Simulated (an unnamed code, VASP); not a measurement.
## Two plane-wave programs on AlH5

The input INCAR:

```
PREC = Accurate
ENCUT = 600
EDIFF = 1E-6
ISMEAR = 0
SIGMA = 0.1
LREAL = F
LASPH = T
NELM = 100
ALGO = Normal
ISIF = 3
LWAVE = F
LCHARG = F
GGA = PE
IBRION = 2
NSW = 90
EDIFFG = -0.04
```

KPOINTS

```
Automatic mesh
0
Gamma
  6 6 6
```

The input POSCAR:

```
AlH5
1.0
    0.0000000000      2.9781783100      2.9781783100
    2.9781783100      0.0000000000      2.9781783100
    2.9781783100      2.9781783100      0.0000000000
Al H
1 5
Direct
    0.0000000000      0.0000000000      0.0000000000
    0.3750000000      0.3750000000      0.8750000000
    0.3750000000      0.8750000000      0.3750000000
    0.8750000000      0.3750000000      0.3750000000
    0.3750000000      0.3750000000      0.3750000000
    0.7500000000      0.7500000000      0.7500000000
```

Input for the unnamed code:

```yaml
crystal:
  lattice:
    - [0.0, 2.97817831, 2.97817831]
    - [2.97817831, 0.0, 2.97817831]
    - [2.97817831, 2.97817831, 0.0]
  atoms:
    - { symbol: Al, position: [0.0, 0.0, 0.0] }
    - { symbol: H, position: [0.375, 0.375, 0.875] }
    - { symbol: H, position: [0.375, 0.875, 0.375] }
    - { symbol: H, position: [0.875, 0.375, 0.375] }
    - { symbol: H, position: [0.375, 0.375, 0.375] }
    - { symbol: H, position: [0.75, 0.75, 0.75] }
basis:
  ecutwfc: 420
kpoints:
  mp_grid: { grid: [6, 6, 6] }
hamiltonian:
  xc: pbe
scf:
  occupations: { method: gaussian, width: 0.1 }
  lower_state_search: "off"
output:
  forces: true
  stress: true
  eigenvalues: true
relax:
  adjacent_minimum: "off"
  f_tol: 0.04
  max_steps: 70
  cell: { stress_tol: 0.4 }
```

Change from the starting cell: species swapped into the ErCu5 type (F-43m, No. 216).

Alike in both runs: task relaxation of cell and atoms; functional PBE; k mesh 6 × 6 × 6; occupations gaussian, width 0.1 eV; no spin polarisation.

|  | VASP | unnamed code |
| --- | --- | --- |
| version | VASP 6.6.1 | unnamed code |
| potentials or method | VASP PAW PBE potentials, release 64 (Al, H), cutoff 600 eV | scalar-relativistic, plane waves, PAW |
| valence electrons in the cell | 8 | 8 |

VASP gave:

```
gap on the k mesh at the Fermi level, each at its own relaxed structure (eV) : none
relaxed volume (Å³/atom)                                                     : 4.98
relaxed cell length with the largest relative difference (Å)                 : 3.483
```

**Question.** Estimate the unnamed code's values.

**Answer.** gap on the k mesh at the Fermi level, each at its own relaxed structure (eV): none; relaxed volume (Å³/atom): 5.03; relaxed cell length with the largest relative difference (Å): 3.494.

A gap of «none» marks a metal or a gap that the smearing closes.

Noted on VASP's run: the volume moved by over 15 %.

Time and hardware:

|  | unnamed code | VASP |
| --- | --- | --- |
| wall time | 10 s | not given |
| run on | 1 thread | 1 core |
| processor | Intel Xeon at 2.7 GHz | Intel Xeon Platinum 8259CL (Skylake/Cascade Lake) |
| launch command | `dft run input.yaml --threads 1 --pin off --max-ram 2560MiB --backend cpu --events-out ev --progress --plain --runs-dir out` | `mpirun -np 1 vasp_std > vasp.out` |

Each run was timed once on a shared host, so it is rough. The unnamed code's time covers its whole relaxation, of 8 steps. The unnamed code was a development build.
